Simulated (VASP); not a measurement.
# W (Im-3m) in VASP: relaxation of cell and atoms with PBE

Aim: the relaxation of cell and atoms of W with PBE.

Everything below comes from runs of VASP 6.6.1. Logs are shortened: lines on timing, memory, paths and dates and some standing lists are left out, and cuts for length are marked.

**1. The cell of the first run**

Symmetry: Im-3m, No. 229, cubic system. The conventional cell has a = 3.180 Å, b = 3.180 Å, c = 3.180 Å, α = 90.00°, β = 90.00°, γ = 90.00°. W (site symmetry m-3m) has 14 W at 2.75 to 3.18 Å within 3.6 Å.

**2. Relaxation of cell and atoms, PBE**

INCAR reads:

```
ALGO = Normal ; EDIFF = 1E-7
EDIFFG = -0.005 ; ENCUT = 500
GGA = PE ; GGA_COMPAT = False
IBRION = 2 ; ISIF = 3
ISMEAR = 0 ; LASPH = True
LCHARG = False ; LREAL = False
LWAVE = False ; NELM = 120
NELMIN = 4 ; NSW = 100
PREC = Accurate ; SIGMA = 0.1
```

KPOINTS reads:

```
k-points
0
Gamma
  18 18 18
```

POSCAR reads:

```
W
1.0
   -1.5901210555      1.5901210555      1.5901210555
    1.5901210555     -1.5901210555      1.5901210555
    1.5901210555      1.5901210555     -1.5901210555
W
1
Direct
    0.0000000000      0.0000000000      0.0000000000
```

Potentials or basis: VASP PAW PBE potentials, release 64 (W_sv).

The run is started by

```sh
cat potpaw_PBE.64/W_sv/POTCAR > POTCAR
mpirun -np 1 vasp_std > vasp.out
```

OUTCAR:

```text
EDIFF = 1E-7
   EDIFFG = -0.005
   ENCUT = 500
   GGA = PE
   IBRION = 2
   ISIF = 3
   ISMEAR = 0
   LASPH = True
   LREAL = False
   NELM = 120
   NELMIN = 4
   NSW = 100
   PREC = Accurate

 ion  position               nearest neighbor table
   1  0.000  0.000  0.000-

  LATTYP: Found a body centered cubic cell.
 ALAT       =     3.1802421110

  Lattice vectors:

 A1 = (  -1.5901210555,   1.5901210555,   1.5901210555)
 A2 = (   1.5901210555,  -1.5901210555,   1.5901210555)
 A3 = (   1.5901210555,   1.5901210555,  -1.5901210555)

Analysis of symmetry for initial positions (statically):
=====================================================================
 Subroutine PRICEL returns:
 Original cell was already a primitive cell.

 Routine SETGRP: Setting up the symmetry group for a
 body centered cubic supercell.

 Subroutine GETGRP returns: Found 48 space group operations
 (whereof 48 operations were pure point group operations)
 out of a pool of 48 trial point group operations.

The static configuration has the point symmetry O_h .

Analysis of symmetry for dynamics (positions and initial velocities):
=====================================================================
 Subroutine PRICEL returns:
 Original cell was already a primitive cell.

 Routine SETGRP: Setting up the symmetry group for a
 body centered cubic supercell.

 Subroutine GETGRP returns: Found 48 space group operations
 (whereof 48 operations were pure point group operations)
 out of a pool of 48 trial point group operations.

The dynamic configuration has the point symmetry O_h .

 Subroutine INISYM returns: Found 48 space group operations
 (whereof 48 operations are pure point group operations),
 and found     1 'primitive' translations

----------------------------------------------------------------------------------------

                                     Primitive cell

  volume of cell :      16.0824

  direct lattice vectors                    reciprocal lattice vectors
    -1.590121056  1.590121056  1.590121056     0.000000000  0.314441469  0.314441469
     1.590121056 -1.590121056  1.590121056     0.314441469  0.000000000  0.314441469
     1.590121056  1.590121056 -1.590121056     0.314441469  0.314441469  0.000000000

  length of vectors
     2.754170458  2.754170458  2.754170458     0.444687390  0.444687390  0.444687390

  position of ions in fractional coordinates (direct lattice)
     0.000000000  0.000000000  0.000000000

  ion indices of the primitive-cell ions
   primitive index   ion index
                 1           1

----------------------------------------------------------------------------------------

 KPOINTS: k-points

Automatic generation of k-mesh.
 Grid dimensions read from file:
 generate k-points for:   18   18   18

 Generating k-lattice:

  Cartesian coordinates                     Fractional coordinates (reciprocal lattice)
     0.000000000  0.017468970  0.017468970     0.055555556  0.000000000  0.000000000
     0.017468970  0.000000000  0.017468970     0.000000000  0.055555556  0.000000000
     0.017468970  0.017468970  0.000000000     0.000000000  0.000000000  0.055555556

  Length of vectors
     0.024704855  0.024704855  0.024704855

  Shift w.r.t. Gamma in fractional coordinates (k-lattice)
     0.000000000  0.000000000  0.000000000

 Subroutine IBZKPT returns following result:
 ===========================================

 Found    195 irreducible k-points:

 Following reciprocal coordinates:
            Coordinates               Weight
  0.000000  0.000000  0.000000      1.000000
  0.055556  0.000000  0.000000     12.000000
  0.111111  0.000000  0.000000     12.000000
  0.166667  0.000000  0.000000     12.000000
  0.222222  0.000000  0.000000     12.000000
  0.277778  0.000000  0.000000     12.000000
[... 16 lines left out ...]
  0.333333  0.111111  0.000000     48.000000
  0.388889  0.111111  0.000000     48.000000
 [... further k-points ...]
   k-points           NKPTS =    195   k-points in BZ     NKDIM =    195   number of bands    NBANDS=     11
   number of dos      NEDOS =    301   number of ions     NIONS =      1
   total plane-waves  NPLWV =   8000
   dimension x,y,z NGX =    20 NGY =   20 NGZ =   20
   dimension x,y,z NGXF=    40 NGYF=   40 NGZF=   40
   ions per type =               1
   NGX,Y,Z   is equivalent  to a cutoff of  12.07, 12.07, 12.07 a.u.
   NGXF,Y,Z  is equivalent  to a cutoff of  24.14, 24.14, 24.14 a.u.
 SYSTEM =  unknown system
   PREC   = accura    normal or accurate (medium, high low for compatibility)
   ISTART =      0    job   : 0-new  1-cont  2-samecut
   ICHARG =      2    charge: 1-file 2-atom 10-const
   ISPIN  =      1    spin polarized calculation?
   LNONCOLLINEAR =      F non collinear calculations
   LSORBIT =      F    spin-orbit coupling
   LASPH  =      T    aspherical Exc in radial PAW
   ENCUT  =  500.0 eV  36.75 Ry    6.06 a.u.   5.02  5.02  5.02*2*pi/ulx,y,z
   NELM   =    120;   NELMIN=  4; NELMDL= -5     # of ELM steps
   EDIFF  = 0.1E-06   stopping-criterion for ELM
   LREAL  =      F    real-space projection
   EDIFFG = -.5E-02   stopping-criterion for IOM
   NSW    =    100    number of steps for IOM
   IBRION =      2    ionic relax: 0-MD 1-quasi-New 2-CG
   NFREE  =      1    steps in history (QN), initial steepest desc. (CG)
   ISIF   =      3    stress and relaxation
   ISYM   =      2    0-nonsym 1-usesym 2-fastsym
   POTIM  = 0.5000    time-step for ionic-motion
   TEBEG  =    0.0;   TEEND  =   0.0 temperature during run
   PSTRESS=    0.0 pullay stress
   NELECT =      14.0000    total number of electrons
   NUPDOWN=      -1.0000    fix difference up-down
   EMIN   =  10.00;   EMAX   =-10.00  energy-range for DOS
   EFERMI =   0.00;   METHOD = LEGACY
   ISMEAR =     0;   SIGMA  =   0.10  broadening in eV -4-tet -1-fermi 0-gaus
   EFERMI_NEDOS =   21; number of points for ismear=-14 and -15
   IALGO  =     38    algorithm
   IMIX   =      4    mixing-type and parameters
     AMIX     =   0.40;   BMIX     =  1.00
     AMIX_MAG =   1.60;   BMIX_MAG =  1.00
  volume/ion in A,a.u.               =      16.08       108.53
  Fermi-wavevector in a.u.,A,eV,Ry     =   1.563150  2.953925 33.244992  2.443438
  Thomas-Fermi vector in A             =   2.665964
   LORBIT       =      0    0 simple, 1 ext, 2 COOP (PROOUT), +10 PAW based schemes
   GGA     = PE    functional components
   LHFCALC =     F    Hartree Fock is set to
   AEXX    =    0.0000 exact exchange contribution
   IVDW    =     0    specifies the selected vdW correction
   LEPSILON=     F    determine dielectric tensor
   LRPA    =     F    only Hartree local field effects (RPA)
 conjugate gradient relaxation of ions
 non-spin polarized calculation
 Gauss-broadening in eV      SIGMA  =   0.10
  energy-cutoff  :      500.00
  volume of cell :       16.08
 maximum number of plane-waves:       420
   NGX =  9   NGY =  9   NGZ =  9

--------------------------------------- Ionic step        1  -------------------------------------------

 number of electron      14.0000001 magnetization

 Free energy of the ion-electron system (eV)
  ---------------------------------------------------
  ext. energy  EPLUGINS =         0.00000000
  ---------------------------------------------------
  free energy    TOTEN  =       -12.95073213 eV

  energy without entropy =      -12.94717945  energy(sigma->0) =      -12.94895579

------------------------ aborting loop because EDIFF is reached ----------------------------------------

  FORCE on cell =-STRESS in cart. coord.  units (eV):
  Direction    XX          YY          ZZ          XY          YZ          ZX
  --------------------------------------------------------------------------------------
  -------------------------------------------------------------------------------------
  Total        0.1471825      0.1471825      0.1471825      0.0000000     -0.0000000      0.0000000
  in kB       14.6627795     14.6627795     14.6627795      0.0000000     -0.0000000      0.0000000
  external PRESSURE =      14.6627795 kB  Pullay stress =       0.0000000 kB
[... 55 lines left out ...]
  energy  without entropy=      -12.9432085350  energy(sigma->0) =      -12.94505887

--------------------------------------- Ionic step        3  -------------------------------------------

 number of electron      14.0000000 magnetization

 Free energy of the ion-electron system (eV)
  ---------------------------------------------------
  ext. energy  EPLUGINS =         0.00000000
  ---------------------------------------------------
  free energy    TOTEN  =       -12.95107516 eV

  energy without entropy =      -12.94749275  energy(sigma->0) =      -12.94928396

 E-fermi :  11.1666     XC(G=0): -13.5317

 val. band max:       11.1623974735   @ k =  -0.2778   0.3333   0.2222
 cond. band min:      11.1787981006   @ k =   0.5000   0.5000   0.2222
 fundamental gap:      0.0164006271
 Fermi energy:        11.1665774833

 k-point     1 :       0.0000    0.0000    0.0000
  band No.  band energies     occupation
      1     -63.0361      2.00000
      2     -26.6261      2.00000
      3     -26.6261      2.00000
      4     -26.6261      2.00000
      5       1.6369      2.00000
      6       9.9731      2.00000
      7       9.9731      2.00000
      8       9.9731      2.00000
      9      13.3860      0.00000
     10      13.3860      0.00000
     11      25.6404      0.00000
[... 309 lines left out ...]
 k-point    24 :       0.3889    0.1111    0.0000
  band No.  band energies     occupation
      1     -62.9130      2.00000
      2     -27.7600      2.00000
      3     -27.0528      2.00000
      4     -26.6856      2.00000
      5       5.4424      2.00000
      6       7.8402      2.00000
      7      10.5522      2.00000
      8      13.1517      0.00000
      9      14.4429      0.00000
     10      17.4297      0.00000
     11      21.8209      0.00000

 [... further k-points ...]

------------------------ aborting loop because EDIFF is reached ----------------------------------------

  FORCE on cell =-STRESS in cart. coord.  units (eV):
  Direction    XX          YY          ZZ          XY          YZ          ZX
  --------------------------------------------------------------------------------------
  -------------------------------------------------------------------------------------
  Total       -0.0002068     -0.0002068     -0.0002068      0.0000000     -0.0000000      0.0000000
  in kB       -0.0205045     -0.0205045     -0.0205045      0.0000000     -0.0000000      0.0000000
  external PRESSURE =      -0.0205045 kB  Pullay stress =       0.0000000 kB
[... 16 lines left out ...]
  FREE ENERGIE OF THE ION-ELECTRON SYSTEM (eV)
  ---------------------------------------------------
  free  energy   TOTEN  =       -12.9510751625 eV

  energy  without entropy=      -12.9474927532  energy(sigma->0) =      -12.94928396

 reached required accuracy - stopping structural energy minimisation
```

It took 80 s on 1 thread of Intel Xeon (Emerald Rapids), shared host; peak memory 0.15 GiB.

Results:

| Quantity | Value |
| --- | --- |
| Free energy | -12.9511 eV |
| Relaxed volume | 16.16 Å³/atom |
| Relaxed cell | a = 2.759 Å, b = 2.759 Å, c = 2.759 Å, α = 109.47°, β = 109.47°, γ = 109.47° |
| Space group after relaxing (to 0.1 Å) | Im-3m (No. 229) |
| Energy gained by relaxing | 0.3 meV/atom |
| Ionic steps | 3 |
| Pressure after relaxing | 0.0 GPa |
| Band gap on the k mesh | zero (bands 7 and 8 overlap by 6.23 eV) |

Step by step:
```tsv
step	energy change (eV)	largest force (eV/Å)	pressure (GPa)	volume (Å³)
1	0.0000	0.0000	1.47	16.08
2	0.0038	0.0000	-4.88	16.43
3	-0.0003	0.0000	0.00	16.16
```

Final structure:
```xyz
1
Lattice="-1.5926 1.5926 1.5926 1.5926 -1.5926 1.5926 1.5926 1.5926 -1.5926" Properties=species:S:1:pos:R:3 pbc="T T T"
W     0.0000    0.0000    0.0000
```

Levels at points of the mesh, in eV from the Fermi level:
```csv
k point,band 4,band 5,band 6,band 7,band 8,band 9,band 10,band 11
"(0.00, 0.00, 0.00)",-37.79,-9.53,-1.19,-1.19,-1.19,2.22,2.22,14.47
"(0.50, 0.00, 0.00)",-37.80,-6.15,-3.47,0.61,2.10,3.06,5.99,10.78
"(0.50, 0.50, 0.50)",-38.64,-5.68,-5.68,5.03,5.03,5.03,8.09,8.09
```

Caveat: spin-orbit coupling is left out, which moves the levels of the heavy elements. Zero-point motion and thermal expansion aren't in these numbers.
